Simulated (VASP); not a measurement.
Wanted: the native input for a VASP 6.6.1 run.

```
Task                   : single point
Functional             : r2SCAN
Potentials or basis    : VASP PAW PBE potentials, release 64 (Ni, O)
Cutoff                 : 520 eV
k mesh                 : 14 × 14 × 14
Occupations            : gaussian, width 0.05 eV
Spin                   : no spin polarisation
Dipole correction      : no
Further INCAR settings : ALGO = Normal; EDIFF = 1e-07; NBANDS = 15
```

The system is NiO.

```
Ni O
1.0
     1.48110    0.85511    2.41767
    -1.48110    0.85511    2.41767
     0.00000   -1.71023    2.41767
Ni O
1 1
Direct
  0.00000 0.00000 0.00000
  0.50000 0.50000 0.50000
```

The input as run:

POSCAR

```
NiO
1.0
    1.4811024619      0.8551149051      2.4176676255
   -1.4811024619      0.8551149051      2.4176676255
    0.0000000000     -1.7102298101      2.4176676255
Ni O
1 1
Direct
    1.0000000000      0.0000000000      0.0000000000
    0.5000000000      0.5000000000      0.5000000000
```

INCAR.step1

```
ALGO     = Normal         # electronic algorithm
EDIFF    = 1E-4           # SCF threshold, eV
ENCUT    = 520            # plane-wave cutoff, eV
GGA      = PE             # functional
ISMEAR   = 0              # smearing method
LASPH    = True           # aspherical terms in the spheres
LCHARG   = False          # write CHGCAR
LREAL    = False          # projectors in reciprocal space
LWAVE    = True           # write WAVECAR
NBANDS   = 15             # bands
NELM     = 80             # most SCF steps
PREC     = Accurate       # precision mode
SIGMA    = 0.05           # smearing width, eV
```

INCAR.step2

```
ALGO     = Normal         # electronic algorithm
EDIFF    = 1E-7           # SCF threshold, eV
ENCUT    = 520            # plane-wave cutoff, eV
ISIF     = 2              # what is computed and relaxed
ISMEAR   = 0              # smearing method
ISTART   = 1            
LASPH    = True           # aspherical terms in the spheres
LCHARG   = False          # write CHGCAR
LMIXTAU  = True         
LREAL    = False          # projectors in reciprocal space
LWAVE    = False          # write WAVECAR
METAGGA  = R2SCAN         # meta-GGA
NBANDS   = 15             # bands
NELM     = 80             # most SCF steps
PREC     = Accurate       # precision mode
SIGMA    = 0.05           # smearing width, eV
```

KPOINTS

```
k-points
0
Gamma
  14 14 14
```

Potentials or basis: VASP PAW PBE potentials, release 64 (Ni, O).

Command:

```bash
$ cat potpaw_PBE.64/Ni/POTCAR potpaw_PBE.64/O/POTCAR > POTCAR
$ cp INCAR.step1 INCAR
$ mpirun -np 1 vasp_std > vasp.out
$ cp INCAR.step2 INCAR
$ mpirun -np 1 vasp_std > vasp.out
```

It gave:

```
Pressure               : -11.4 GPa
Band gap on the k mesh : zero (bands 8 and 9 overlap by 2.78 eV)
```

Caveat: the cell stands under tension; the PAW data sets were made with another functional, which shifts forces and pressure a little; the run has no spin polarisation; semilocal functionals often make such compounds metallic where correlation or magnetic order opens a gap, which also shifts bond lengths.

It took 5.8 min on 1 thread of Intel Xeon 8259CL (shared host), peak memory 0.22 GiB.
